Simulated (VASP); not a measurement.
Here is a VASP 6.6.1 calculation.

File INCAR:

```
PREC = Accurate
ENCUT = 520
EDIFF = 1E-8
ISMEAR = -1
SIGMA = 0.03
LREAL = False
LASPH = True
NELM = 100
ALGO = Normal
ISIF = 2
LWAVE = False
LCHARG = False
GGA = PE
LEFG = True
NBANDS = 12
```

The input KPOINTS:

```
regular mesh
0
Gamma
  14 14 14
```

The input POSCAR:

```
Cd
1.0
    0.0000000000      2.2936440592      2.2936440592
    2.2936440592      0.0000000000      2.2936440592
    2.2936440592      2.2936440592      0.0000000000
Cd
1
Direct
    0.0000000000      0.0000000000      0.0000000000
```

Potentials or basis: VASP PAW PBE potentials, release 64 (Cd).

Run with:

```bash
$ cat potpaw_PBE.64/Cd/POTCAR > POTCAR
$ mpirun -np 1 vasp_std > vasp.out
```

Question: Predict the pressure.

Answer: -2.0 GPa.

Question: Predict the band gap on the k mesh.

Answer: Zero (bands 6 and 7 overlap by 2.87 eV).

Cost: the VASP run behind this took 37 s (wall time) on one MPI rank of AMD EPYC 7R13. The host was shared with other jobs.
